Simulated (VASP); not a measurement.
Set up this calculation in VASP 6.6.1, as the native input.

* Task: relaxation of cell and atoms
* Functional: PBE
* Potentials or basis: VASP PAW PBE potentials, release 64 (Ti_sv, H)
* Cutoff: 500 eV
* k mesh: 18 × 18 × 18
* Occupations: gaussian, width 0.1 eV
* Spin: no spin polarisation
* Target pressure: 30 GPa
* Dipole correction: no
* Further INCAR settings: ALGO = Normal; EDIFF = 1e-07; IBRION = 2; EDIFFG = -0.03; NSW = 80; ISIF = 3

The structure of TiH lies in POSCAR:

```
TiH
1.0
    2.5700000000      0.0000000000      0.0000000000
    0.0000000000      2.5700000000      0.0000000000
    0.0000000000      0.0000000000      2.5700000000
Ti H
1 1
Direct
    0.0000000000      0.0000000000      0.0000000000
    0.5000000000      0.5000000000      0.5000000000
```

The input as run:

INCAR

```
SYSTEM = TiH
PREC = Accurate
ENCUT = 500
EDIFF = 1E-7
ISMEAR = 0
SIGMA = 0.1
LREAL = .FALSE.
LASPH = .TRUE.
NELM = 120
ALGO = Normal
ISIF = 3
LWAVE = .FALSE.
LCHARG = .FALSE.
GGA = PE
IBRION = 2
NSW = 80
EDIFFG = -0.03
PSTRESS = 300.0
GGA_COMPAT = .FALSE.
NELMIN = 4
```

KPOINTS

```
Automatic mesh
0
G
  18 18 18
  0 0 0
```

Potentials or basis: VASP PAW PBE potentials, release 64 (Ti_sv, H).

Run with:

```bash
$ cat potpaw_PBE.64/Ti_sv/POTCAR potpaw_PBE.64/H/POTCAR > POTCAR
$ mpirun -np 1 vasp_std > vasp.out
```

It gave:

| Property | Result |
| --- | --- |
| Relaxed volume | 7.80 Å³/atom |
| Relaxed cell | a = 2.499 Å, b = 2.499 Å, c = 2.499 Å, α = 90.00°, β = 90.00°, γ = 90.00° |
| Space group after relaxing (to 0.1 Å) | Pm-3m (No. 221) |
| Energy change on relaxing (the run minimises the enthalpy) | +92.2 meV/atom |
| Ionic steps | 3 |
| Pressure after relaxing | 30.0 GPa |
| Band gap on the k mesh | zero (an odd number of electrons rules out a gap without spin polarisation) |

Caveat: the cell is relaxed towards a set pressure, so the run minimises the enthalpy, not the energy; an odd number of electrons without spin polarisation forces a metal; a magnetic or distorted state may lie lower.

Wall time 70 s on 1 thread of Intel(R) Xeon(R) Processor (Emerald Rapids), with other jobs on the host, peak memory 0.17 GiB.
